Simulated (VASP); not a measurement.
# Cd3SO2 (P6/mmm) in VASP: single point with PBE

Aim: the single point of Cd3SO2 with PBE.

Everything below comes from runs of VASP 6.6.1. Logs are shortened: lines on timing, memory, paths and dates and some standing lists are left out, and cuts for length are marked.

### 1 The cell of the first run

The structure is hexagonal, space group P6/mmm (No. 191). The conventional cell has a = 5.590 Å, b = 5.590 Å, c = 6.078 Å, α = 90.00°, β = 90.00°, γ = 120.00°. Cd (site symmetry mmm) has 4 Cd at 2.80 Å and 4 O at 3.13 Å within 3.7 Å. S (site symmetry 6/mmm) has 2 O at 1.63 Å within 2.2 Å. O (site symmetry 6mm) has 1 S at 1.63 Å within 2.2 Å.

The cell was generated, and may not be a known phase.

### 2 Single point, PBE

Contents of INCAR:

```
SYSTEM = Cd3SO2
PREC = Accurate
ENCUT = 600
EDIFF = 1E-6
ISMEAR = 0
SIGMA = 0.15
LREAL = .FALSE.
LASPH = .TRUE.
NELM = 120
ALGO = Normal
ISIF = 2
LWAVE = .FALSE.
LCHARG = .TRUE.
GGA = PE
LELF = .TRUE.
LVHAR = .TRUE.
NBANDS = 36
GGA_COMPAT = .FALSE.
```

Contents of KPOINTS:

```
regular mesh
0
G
  3 3 2
  0 0 0
```

Contents of POSCAR:

```
Cd3SO2
1.0
    5.5902551073      0.0000000035      0.0000000000
   -2.7951275567      4.8413029348      0.0000000000
    0.0000000000      0.0000000000      6.0782766270
Cd S O
3 1 2
Direct
    0.5000000000      0.0000000000      0.5000000000
    0.0000000000      0.5000000000      0.5000000000
    0.5000000000      0.5000000000      0.5000000000
    0.0000000000      0.0000000000      0.0000000000
    0.0000000000      0.0000000000      0.2685886896
    0.0000000000      0.0000000000      0.7314113104
```

Potentials or basis: VASP PAW PBE potentials, release 64 (Cd, S, O).

Run with:

```console
$ cat potpaw_PBE.64/Cd/POTCAR potpaw_PBE.64/S/POTCAR potpaw_PBE.64/O/POTCAR > POTCAR
$ mpirun -np 1 vasp_std > vasp.out
```

OUTCAR:

```text
SYSTEM = Cd3SO2
   PREC = Accurate
   ENCUT = 600
   EDIFF = 1E-6
   ISMEAR = 0
   LREAL = .FALSE.
   LASPH = .TRUE.
   NELM = 120
   ISIF = 2
   GGA = PE

 ion  position               nearest neighbor table
   1  0.500  0.000  0.500-   2 2.80   2 2.80   3 2.80   3 2.80
   2  0.000  0.500  0.500-   1 2.80   1 2.80   3 2.80   3 2.80
   3  0.500  0.500  0.500-   2 2.80   2 2.80   1 2.80   1 2.80
   4  0.000  0.000  0.000-   5 1.63   6 1.63
   5  0.000  0.000  0.269-   4 1.63
   6  0.000  0.000  0.731-   4 1.63

  LATTYP: Found a hexagonal cell.
 ALAT       =     5.5902551073
 C/A-ratio  =     1.0872986135

  Lattice vectors:

 A1 = (   5.5902551073,   0.0000000035,   0.0000000000)
 A2 = (  -2.7951275567,   4.8413029348,   0.0000000000)
 A3 = (   0.0000000000,   0.0000000000,   6.0782766270)

Analysis of symmetry for initial positions (statically):
=====================================================================
 Subroutine PRICEL returns:
 Original cell was already a primitive cell.

 Routine SETGRP: Setting up the symmetry group for a
 hexagonal supercell.

 Subroutine GETGRP returns: Found 24 space group operations
 (whereof 24 operations were pure point group operations)
 out of a pool of 24 trial point group operations.

The static configuration has the point symmetry D_6h.

Analysis of symmetry for dynamics (positions and initial velocities):
=====================================================================
 Subroutine PRICEL returns:
 Original cell was already a primitive cell.

 Routine SETGRP: Setting up the symmetry group for a
 hexagonal supercell.

 Subroutine GETGRP returns: Found 24 space group operations
 (whereof 24 operations were pure point group operations)
 out of a pool of 24 trial point group operations.

The dynamic configuration has the point symmetry D_6h.

 Subroutine INISYM returns: Found 24 space group operations
 (whereof 24 operations are pure point group operations),
 and found     1 'primitive' translations

----------------------------------------------------------------------------------------

                                     Primitive cell

  volume of cell :     164.5032

  direct lattice vectors                    reciprocal lattice vectors
     5.590255107  0.000000003  0.000000000     0.178882713  0.103277983  0.000000000
    -2.795127557  4.841302935  0.000000000    -0.000000000  0.206555965  0.000000000
     0.000000000  0.000000000  6.078276627     0.000000000  0.000000000  0.164520317

  length of vectors
     5.590255107  5.590255107  6.078276627     0.206555965  0.206555965  0.164520317

  position of ions in fractional coordinates (direct lattice)
     0.500000000  0.000000000  0.500000000
     0.000000000  0.500000000  0.500000000
     0.500000000  0.500000000  0.500000000
     0.000000000  0.000000000  0.000000000
     0.000000000  0.000000000  0.268588690
     0.000000000  0.000000000  0.731411310

  ion indices of the primitive-cell ions
   primitive index   ion index
                 1           1
                 2           2
                 3           3
                 4           4
                 5           5
                 6           6

----------------------------------------------------------------------------------------

 KPOINTS: regular mesh

Automatic generation of k-mesh.
 Grid dimensions read from file:
 generate k-points for:    3    3    2

 Generating k-lattice:

  Cartesian coordinates                     Fractional coordinates (reciprocal lattice)
     0.059627571  0.034425994  0.000000000     0.333333333  0.000000000  0.000000000
    -0.000000000  0.068851988  0.000000000     0.000000000  0.333333333  0.000000000
     0.000000000  0.000000000  0.082260159     0.000000000  0.000000000  0.500000000

  Length of vectors
     0.068851988  0.068851988  0.082260159

  Shift w.r.t. Gamma in fractional coordinates (k-lattice)
     0.000000000  0.000000000  0.000000000

 Subroutine IBZKPT returns following result:
 ===========================================

 Found      6 irreducible k-points:

 Following reciprocal coordinates:
            Coordinates               Weight
  0.000000  0.000000  0.000000      1.000000
  0.333333 -0.000000  0.000000      6.000000
  0.333333  0.333333  0.000000      2.000000
  0.000000  0.000000  0.500000      1.000000
  0.333333 -0.000000  0.500000      6.000000
  0.333333  0.333333  0.500000      2.000000
   k-points           NKPTS =      6   k-points in BZ     NKDIM =      6   number of bands    NBANDS=     36
   number of dos      NEDOS =    301   number of ions     NIONS =      6
   total plane-waves  NPLWV = 115200
   dimension x,y,z NGX =    48 NGY =   48 NGZ =   50
   dimension x,y,z NGXF=    96 NGYF=   96 NGZF=  100
   ions per type =               3   1   2
   NGX,Y,Z   is equivalent  to a cutoff of  14.27, 14.27, 13.68 a.u.
   NGXF,Y,Z  is equivalent  to a cutoff of  28.55, 28.55, 27.35 a.u.
 SYSTEM =  Cd3SO2
   PREC   = accura    normal or accurate (medium, high low for compatibility)
   ISTART =      0    job   : 0-new  1-cont  2-samecut
   ICHARG =      2    charge: 1-file 2-atom 10-const
   ISPIN  =      1    spin polarized calculation?
   LNONCOLLINEAR =      F non collinear calculations
   LSORBIT =      F    spin-orbit coupling
   LASPH  =      T    aspherical Exc in radial PAW
   ENCUT  =  600.0 eV  44.10 Ry    6.64 a.u.  11.17 11.17 12.14*2*pi/ulx,y,z
   NELM   =    120;   NELMIN=  2; NELMDL= -5     # of ELM steps
   EDIFF  = 0.1E-05   stopping-criterion for ELM
   LREAL  =      F    real-space projection
   EDIFFG = 0.1E-04   stopping-criterion for IOM
   NSW    =      0    number of steps for IOM
   IBRION =     -1    ionic relax: 0-MD 1-quasi-New 2-CG
   NFREE  =      0    steps in history (QN), initial steepest desc. (CG)
   ISIF   =      2    stress and relaxation
   ISYM   =      2    0-nonsym 1-usesym 2-fastsym
   POTIM  = 0.5000    time-step for ionic-motion
   TEBEG  =    0.0;   TEEND  =   0.0 temperature during run
   PSTRESS=    0.0 pullay stress
   NELECT =      54.0000    total number of electrons
   NUPDOWN=      -1.0000    fix difference up-down
   EMIN   =  10.00;   EMAX   =-10.00  energy-range for DOS
   EFERMI =   0.00;   METHOD = LEGACY
   ISMEAR =     0;   SIGMA  =   0.15  broadening in eV -4-tet -1-fermi 0-gaus
   EFERMI_NEDOS =   21; number of points for ismear=-14 and -15
   IALGO  =     38    algorithm
   IMIX   =      4    mixing-type and parameters
     AMIX     =   0.40;   BMIX     =  1.00
     AMIX_MAG =   1.60;   BMIX_MAG =  1.00
  volume/ion in A,a.u.               =      27.42       185.02
  Fermi-wavevector in a.u.,A,eV,Ry     =   1.129314  2.134094 17.352186  1.275350
  Thomas-Fermi vector in A             =   2.266007
   LORBIT       =      0    0 simple, 1 ext, 2 COOP (PROOUT), +10 PAW based schemes
   GGA     = PE    functional components
   LHFCALC =     F    Hartree Fock is set to
   AEXX    =    0.0000 exact exchange contribution
   IVDW    =     0    specifies the selected vdW correction
   LEPSILON=     F    determine dielectric tensor
   LRPA    =     F    only Hartree local field effects (RPA)
 non-spin polarized calculation
 Gauss-broadening in eV      SIGMA  =   0.15
  energy-cutoff  :      600.00
  volume of cell :      164.50
 maximum number of plane-waves:      5496
 NGX is ok and might be reduce to    48

 number of electron      54.0000003 magnetization

 Free energy of the ion-electron system (eV)
  ---------------------------------------------------
  ext. energy  EPLUGINS =         0.00000000
  ---------------------------------------------------
  free energy    TOTEN  =       -15.77009808 eV

  energy without entropy =      -15.69976431  energy(sigma->0) =      -15.73493120

 E-fermi :   0.7782     XC(G=0):  -7.8850

 val. band max:        0.7732583790   @ k =   0.3333   0.3333   0.0000
 cond. band min:       0.9339463873   @ k =   0.3333  -0.0000   0.5000
 fundamental gap:      0.1606880083
 Fermi energy:         0.7781784652

 k-point     1 :       0.0000    0.0000    0.0000
  band No.  band energies     occupation
      1     -19.9307      2.00000
      2     -18.8065      2.00000
      3     -10.7641      2.00000
      4      -9.7743      2.00000
      5      -9.2699      2.00000
      6      -9.2699      2.00000
[... 28 lines left out ...]
     35       6.3473      0.00000
     36       6.3473      0.00000

 k-point     2 :       0.3333   -0.0000    0.0000
  band No.  band energies     occupation
      1     -19.9280      2.00000
      2     -18.8071      2.00000
      3     -10.7234      2.00000
      4      -9.4585      2.00000
      5      -9.1233      2.00000
      6      -8.8684      2.00000
[... 28 lines left out ...]
     35       6.0784      0.00000
     36       6.5220      0.00000

 k-point     3 :       0.3333    0.3333    0.0000
  band No.  band energies     occupation
      1     -19.9266      2.00000
      2     -18.8074      2.00000
      3     -10.7026      2.00000
      4      -9.0255      2.00000
      5      -8.9366      2.00000
      6      -8.9366      2.00000
[... 28 lines left out ...]
     35       6.4445      0.00000
     36       6.4445      0.00000

 k-point     4 :       0.0000    0.0000    0.5000
  band No.  band energies     occupation
      1     -19.8565      2.00000
      2     -18.9224      2.00000
      3     -10.3238      2.00000
      4      -9.7754      2.00000
      5      -9.2699      2.00000
      6      -9.2699      2.00000
[... 28 lines left out ...]
     35       5.1931      0.00000
     36       7.5402      0.00000

 k-point     5 :       0.3333   -0.0000    0.5000
  band No.  band energies     occupation
      1     -19.8563      2.00000
      2     -18.9190      2.00000
      3     -10.3321      2.00000
      4      -9.4591      2.00000
      5      -9.1246      2.00000
      6      -8.8682      2.00000
[... 28 lines left out ...]
     35       6.3156      0.00000
     36       8.3599      0.00000

 k-point     6 :       0.3333    0.3333    0.5000
  band No.  band energies     occupation
      1     -19.8562      2.00000
      2     -18.9173      2.00000
      3     -10.3361      2.00000
      4      -9.0254      2.00000
      5      -8.9364      2.00000
      6      -8.9364      2.00000
[... 28 lines left out ...]
     35       7.1766      0.00000
     36       8.6975      0.00000

------------------------ aborting loop because EDIFF is reached ----------------------------------------

  FORCE on cell =-STRESS in cart. coord.  units (eV):
  Direction    XX          YY          ZZ          XY          YZ          ZX
  --------------------------------------------------------------------------------------
  -------------------------------------------------------------------------------------
  Total        0.1535997      0.1535997     -0.0605567     -0.0000000     -0.0000000      0.0000000
  in kB        1.4959828      1.4959828     -0.5897917     -0.0000000     -0.0000000      0.0000000
  external PRESSURE =       0.8007247 kB  Pullay stress =       0.0000000 kB

 VOLUME and BASIS-vectors are now :
 -----------------------------------------------------------------------------
  energy-cutoff  :      600.00
  volume of cell :      164.50
      direct lattice vectors                 reciprocal lattice vectors
     5.590255107  0.000000003  0.000000000     0.178882713  0.103277983  0.000000000
    -2.795127557  4.841302935  0.000000000    -0.000000000  0.206555965  0.000000000
     0.000000000  0.000000000  6.078276627     0.000000000  0.000000000  0.164520317

 POSITION                                       TOTAL-FORCE (eV/Angst)
 -----------------------------------------------------------------------------------
      2.79513      0.00000      3.03914        -0.000000     -0.000000      0.000000
     -1.39756      2.42065      3.03914        -0.000000     -0.000000      0.000000
      1.39756      2.42065      3.03914        -0.000000     -0.000000      0.000000
      0.00000      0.00000      0.00000        -0.000000     -0.000000      0.000000
      0.00000      0.00000      1.63256        -0.000000      0.000000      0.027298
      0.00000      0.00000      4.44572         0.000000     -0.000000     -0.027298
 -----------------------------------------------------------------------------------
    total drift:                                0.000000     -0.000000     -0.000000

  FREE ENERGIE OF THE ION-ELECTRON SYSTEM (eV)
  ---------------------------------------------------
  free  energy   TOTEN  =       -15.7700980789 eV

  energy  without entropy=      -15.6997643117  energy(sigma->0) =      -15.73493120
```

Wall time 84 s (1 thread of Intel Xeon 8481C, shared host); peak memory 0.33 GiB.

What came out:

```yaml
Free_energy: -15.7701 eV
Pressure: 0.1 GPa
Largest_force: 0.027 eV/Å
Band_gap_on_the_k_mesh: zero (bands 27 and 28 overlap by 0.56 eV)
```

Forces on the atoms (eV/Å):
```
Cd   0.000  0.000  0.000
Cd   0.000  0.000  0.000
Cd   0.000  0.000  0.000
S    0.000  0.000  0.000
O    0.000  0.000  0.027
O    0.000  0.000 -0.027
```

Stress tensor (GPa, compression positive):
```
 0.15  0.00  0.00
 0.00  0.15  0.00
 0.00  0.00 -0.06
```

Caveat: the k points lie up to 0.52 Å⁻¹ apart, too coarse for converged energies and pressures of a metal; semilocal functionals underestimate gaps, and a narrow one can read as zero.

The gap in the log of VASP goes by the Fermi energy; the results here count the filled bands.